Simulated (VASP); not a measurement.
**Na: electric field gradients with PBE**

Crystal: Na.

```
Na
1.0
     3.84468    0.00000    0.00000
    -1.92234    3.32959    0.00000
     0.00000    0.00000    5.90784
Na
2
Cartesian
  0.0000 2.2197 1.4770
  1.9223 1.1099 4.4309
```

This isn't the form of Na at room conditions, which is bcc.

This cell differs from its parent crystal: z stretched by -4 % at fixed volume.

```yaml
Program: VASP 6.6.1
Task: electric field gradients
Functional: PBE
Potentials_or_basis: VASP PAW PBE potentials, release 64 (Na_pv)
Cutoff: 520 eV
k_mesh: 13 × 13 × 7
Occupations: fermi-dirac, width 0.05 eV
Spin: no spin polarisation
Dipole_correction: no
Further_INCAR_settings: ALGO = Normal; EDIFF = 1e-08; NBANDS = 14
```

The pressure is -0.1 GPa. The band gap on the k mesh is zero (bands 7 and 8 overlap by 3.14 eV) and the largest electric field gradient by atom is Na +0.5 V/Å².

Stress tensor (GPa, compression positive):
```
-0.30  0.00  0.00
 0.00 -0.30  0.00
 0.00  0.00  0.20
```

Levels at points of the mesh, in eV from the Fermi level:
```
           k point  band 4  band 5  band 6  band 7  band 8  band 9  band 10  band 11
(0.00, 0.00, 0.00)  -24.91  -24.91  -24.91   -3.24    0.84    1.31     9.39     9.39
```

Electric field gradients, principal values (V/Å²):
| atom | least | middle | greatest (by size) |
| --- | --- | --- | --- |
| 1 Na | -0.263 | -0.273 | 0.536 |
| 2 Na | -0.263 | -0.273 | 0.536 |

It took 33 s on 1 thread of AMD EPYC 9R45 96-Core Processor (Zen 5), with other jobs on the host, peak memory 0.19 GiB.

Caveat: without QUAD_EFG the Cq values of the log hold for a quadrupole moment of 1 mb, not for the nuclei.
